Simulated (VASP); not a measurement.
Input of a VASP 6.6.1 run:

INCAR

```
SYSTEM = Li6Fe2Se
PREC     = Accurate       ! precision mode
ENCUT    = 520            ! plane-wave cutoff, eV
EDIFF    = 1E-6           ! SCF threshold, eV
ISMEAR   = 0              ! smearing method
SIGMA    = 0.1            ! smearing width, eV
LREAL    = .False.        ! projectors in reciprocal space
LASPH    = .True.         ! aspherical terms in the spheres
NELM     = 150            ! most SCF steps
ALGO     = Normal         ! electronic algorithm
ISIF     = 2              ! what is computed and relaxed
LWAVE    = .False.        ! write WAVECAR
LCHARG   = .False.        ! write CHGCAR
ISPIN    = 2              ! spin polarisation
MAGMOM   = 0 0 0 0 0 0 3.36 3.36 0 ! initial moments
LORBIT   = 11             ! projections on sites
LMAXMIX  = 4              ! l up to which the mixer works
GGA      = PE             ! functional
NBANDS   = 34             ! bands
```

KPOINTS

```
regular mesh
0
Gamma
  6 6 8
  0 0 0
```

The input POSCAR:

```
Li6Fe2Se
1.0
    6.3270674037      0.0000000000      0.0000000000
   -3.1635337018      5.4794011031      0.0000000000
    0.0000000000      0.0000000000      4.5938688365
Li Fe Se
6 2 1
Direct
    0.8124614423      0.1875385577      0.2648612397
    0.8124614423      0.6249228846      0.2648612397
    0.3750771154      0.1875385577      0.2648612397
    0.1875385577      0.8124614423      0.7351387603
    0.1875385577      0.3750771154      0.7351387603
    0.6249228846      0.8124614423      0.7351387603
    0.6666666667      0.3333333333      0.7516481655
    0.3333333333      0.6666666667      0.2483518345
    0.0000000000      0.0000000000      0.0000000000
```

Potentials or basis: VASP PAW PBE potentials, release 64 (Li_sv, Fe, Se).

The run is started by

```console
$ cat potpaw_PBE.64/Li_sv/POTCAR potpaw_PBE.64/Fe/POTCAR potpaw_PBE.64/Se/POTCAR > POTCAR
$ mpirun -np 1 vasp_std > vasp.out
```

Problem. Estimate the largest force.

Solution. 0.011 eV/Å.

Problem. What does it give for the net moment?

Solution. 5.79 μB per cell.

Forces in eV/Å, atoms in the order of the input:
```
Li  -0.009  0.005  0.005
Li   0.000 -0.010  0.005
Li   0.009  0.005  0.005
Li   0.009 -0.005 -0.005
Li   0.000  0.010 -0.005
Li  -0.009 -0.005 -0.005
Fe   0.000  0.000 -0.008
Fe   0.000  0.000  0.008
Se   0.000  0.000  0.000
```

Caveat: the run started ferromagnetic, and an antiferromagnetic order may lie lower in energy.

Timing: the PBE single point behind this (9 atoms in its input) took 15 min (wall time) on one MPI rank of Intel Xeon (Emerald Rapids). The host was shared with other jobs.
